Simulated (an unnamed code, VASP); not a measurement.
CaO in VASP and in the unnamed code

POSCAR

```
CaO
1.0
    0.0000000000      2.3485040450      2.3485040450
    2.3485040450      0.0000000000      2.3485040450
    2.3485040450      2.3485040450      0.0000000000
Ca O
1 1
Direct
    0.0000000000      0.0000000000      0.0000000000
    0.5000000000      0.5000000000      0.5000000000
```

INCAR.step1

```
PREC     = Accurate       # precision mode
ENCUT    = 660            # plane-wave cutoff, eV
ISMEAR   = 0              # smearing method
SIGMA    = 0.02           # smearing width, eV
LREAL    = False          # projectors in reciprocal space
LASPH    = True           # aspherical terms in the spheres
NELM     = 120            # most SCF steps
NBANDS   = 15             # bands
GGA      = PE             # functional
ALGO     = Normal         # electronic algorithm
EDIFF    = 1E-5           # SCF threshold, eV
LWAVE    = True           # write WAVECAR
LCHARG   = False          # write CHGCAR
GGA_COMPAT= False
```

The input INCAR.step2:

```
PREC     = Accurate       # precision mode
ENCUT    = 660            # plane-wave cutoff, eV
EDIFF    = 1E-6           # SCF threshold, eV
ISMEAR   = 0              # smearing method
SIGMA    = 0.02           # smearing width, eV
LREAL    = False          # projectors in reciprocal space
LASPH    = True           # aspherical terms in the spheres
NELM     = 120            # most SCF steps
ALGO     = Normal         # electronic algorithm
ISIF     = 2              # what is computed and relaxed
LWAVE    = False          # write WAVECAR
LCHARG   = False          # write CHGCAR
METAGGA  = R2SCAN         # meta-GGA
LMIXTAU  = True         
NBANDS   = 15             # bands
ISTART   = 1            
GGA_COMPAT= False
```

The input KPOINTS:

```
Automatic mesh
0
Gamma
  8 8 8
```

Input for the unnamed code:

```yaml
crystal:
  lattice:
    - [0.0, 2.348504045, 2.348504045]
    - [2.348504045, 0.0, 2.348504045]
    - [2.348504045, 2.348504045, 0.0]
  atoms:
    - { symbol: Ca, position: [0.0, 0.0, 0.0] }
    - { symbol: O, position: [0.5, 0.5, 0.5] }
basis:
  ecutwfc: 500
kpoints:
  mp_grid: { grid: [8, 8, 8] }
hamiltonian:
  xc: r2scan
scf:
  occupations: { method: gaussian, width: 0.02 }
output:
  forces: true
  stress: true
  eigenvalues: true
```

Alike in both runs: task single point; functional r2SCAN; k mesh 8 × 8 × 8; occupations gaussian, width 0.02 eV; no spin polarisation.

```csv
,VASP,unnamed code
version,VASP 6.6.1,unnamed code
potentials or method,"VASP PAW PBE potentials, release 64 (Ca_sv, O)","scalar-relativistic, plane waves, PAW"
plane-wave cutoff (eV),660,500
valence electrons in the cell,16,16
```

```csv
,VASP,unnamed code,unnamed code less VASP
gap on the k mesh at the Fermi level (eV),4.16,4.17,+0.014
least direct gap on the mesh (eV),4.51,4.53,+0.017
pressure (GPa),9.5,8.3,-1.19
```

VASP's potentials were made for PBE, not for r2SCAN.

Cost of the runs:

|  | VASP | unnamed code |
| --- | --- | --- |
| wall time | not given | 1.7 s |
| run on | 1 core | 1 thread |
| processor | AMD EPYC 7R13 (Zen 3) | Arm Neoverse V2 |
| launch command | `mpirun -np 1 vasp_std > vasp.out` | `dft run input.yaml --threads 1 --pin off --max-ram 2560MiB --backend cpu --events-out ev --progress --plain --runs-dir out` |

Each run was timed once on a shared host, so it is rough. A time includes anything else that the run computed. The unnamed code was a development build.
